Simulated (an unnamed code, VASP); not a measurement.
## One calculation of Ta2N, two programs

File INCAR:

```
PREC = Accurate
ENCUT = 700
EDIFF = 1E-6
ISMEAR = 0
SIGMA = 0.15
LREAL = F
LASPH = T
NELM = 120
ALGO = Normal
ISIF = 2
LWAVE = F
LCHARG = F
GGA = PS
NBANDS = 22
GGA_COMPAT = F
```

KPOINTS

```
Automatic mesh
0
Gamma
  18 18 10
```

File POSCAR:

```
Ta2N
1.0
    3.1166779814      0.0000000000      0.0000000000
   -1.5583389907      2.6991223073      0.0000000000
    0.0000000000      0.0000000000      4.3293773840
Ta N
2 1
Direct
    0.6666666667      0.3333333333      0.7463700642
    0.3333333333      0.6666666667      0.2536299358
    0.0000000000      0.0000000000      0.0000000000
```

Input for the unnamed code:

```yaml
crystal:
  lattice:
    - [3.1166779814, 0.0, 0.0]
    - [-1.5583389907, 2.6991223073, 0.0]
    - [0.0, 0.0, 4.329377384]
  atoms:
    - { symbol: Ta, position: [0.6666666667, 0.3333333333, 0.7463700642] }
    - { symbol: Ta, position: [0.3333333333, 0.6666666667, 0.2536299358] }
    - { symbol: "N", position: [0.0, 0.0, 0.0] }
basis:
  ecutwfc: 520.0
kpoints:
  mp_grid: { grid: [18, 18, 10] }
hamiltonian:
  xc: pbesol
  pseudopotentials: { kind: paw, paw: { folder: soft_1 } }
scf:
  occupations: { method: gaussian, width: 0.15 }
output:
  forces: true
  stress: true
  eigenvalues: true
```

Alike in both runs: task single point; functional PBEsol; k mesh 18 × 18 × 10; occupations gaussian, width 0.15 eV; no spin polarisation.

```csv
,VASP,unnamed code
version,VASP 6.6.1,unnamed code
potentials or method,"VASP PAW PBE potentials, release 64 (Ta_sv_GW, N)","scalar-relativistic, plane waves, PAW"
plane-wave cutoff (eV),700,520
valence electrons in the cell,31,31
```

VASP gave:

```
gap on the k mesh at the Fermi level (eV) : none
rms of the force components (eV/Å)        : 0.197
```

Task: Estimate the unnamed code's values.

Result: gap on the k mesh at the Fermi level (eV): none; rms of the force components (eV/Å): 0.224.

VASP's potentials were made for PBE, not for PBEsol, and the unnamed code warns of the same on its side. Atom by atom the forces differ by 0.026 eV/Å (rms over components). A gap of «none» marks a metal or a gap that the smearing closes. With one functional, cell and mesh, what is left measures potentials, basis and numerics.

Spin-orbit coupling is off throughout.

How long it took:

|  | unnamed code | VASP |
| --- | --- | --- |
| wall time | 4.6 s | not given |
| run on | 2 threads | 1 core |
| processor | Intel Xeon 6975P-C (Granite Rapids) | Intel Xeon Platinum 8488C (Sapphire Rapids) |
| launch command | `dft run input.yaml --threads 2 --pin off --max-ram 4096MiB --backend cpu --events-out ev --progress --plain --runs-dir out` | `mpirun -np 1 vasp_std > vasp.out` |

Each time is that of a single run on a host shared with other jobs, which can slow it. A run may also have computed things that aren't shown. The unnamed code was a development build. These times show the scale of the cost.
